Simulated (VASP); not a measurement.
Set up this calculation in VASP 6.6.1, as the native input.

```
Task                   : single point
Functional             : PBE
Dispersion             : D3(BJ)
Potentials or basis    : VASP PAW PBE potentials, release 64 (Si, O)
Cutoff                 : 520 eV
k mesh                 : 12 × 12 × 1
Occupations            : gaussian, width 0.1 eV
Spin                   : no spin polarisation
Dipole correction      : yes
Further INCAR settings : ALGO = Normal; EDIFF = 1e-06; NBANDS = 15; NELMDL = -8
```

The structure of SiO2 lies in POSCAR:

```
SiO2
1.0
    2.6149857157      0.0000000000      0.0000000000
   -1.3074928578      2.2646440603      0.0000000000
    0.0000000000      0.0000000000     32.0000000000
Si O
1 2
Direct
    0.0000000000      0.0000000000      0.5000000000
    0.3333333333      0.6666666667      0.5339521315
    0.3333333333      0.6666666667      0.4660478685
```

One way to write it, as run:

INCAR

```
  PREC = Accurate
  ENCUT = 520
  EDIFF = 1E-6
  ISMEAR = 0
  SIGMA = 0.1
  LREAL = False
  LASPH = True
  NELM = 120
  ALGO = Normal
  ISIF = 2
  LWAVE = False
  LCHARG = False
  LDIPOL = True
  IDIPOL = 3
  DIPOL = 0.5 0.5 0.500
  GGA = PE
  IVDW = 12
  NBANDS = 15
  GGA_COMPAT = False
  NELMDL = -8
```

KPOINTS

```
Automatic mesh
0
Gamma
  12 12 1
```

Potentials or basis: VASP PAW PBE potentials, release 64 (Si, O).

Launch:

```console
$ cat potpaw_PBE.64/Si/POTCAR potpaw_PBE.64/O/POTCAR > POTCAR
$ mpirun -np 1 vasp_std > vasp.out
```

It gave:

| Quantity | Value |
| --- | --- |
| Largest force | 0.045 eV/Å |
| Band gap on the k mesh | 3.36 eV (least direct gap 4.00 eV) |
| Dispersion energy per atom | -0.134 eV |

Wall time 110 s on 1 thread of Intel Xeon 8259CL, with other jobs on the host, peak memory 0.31 GiB.
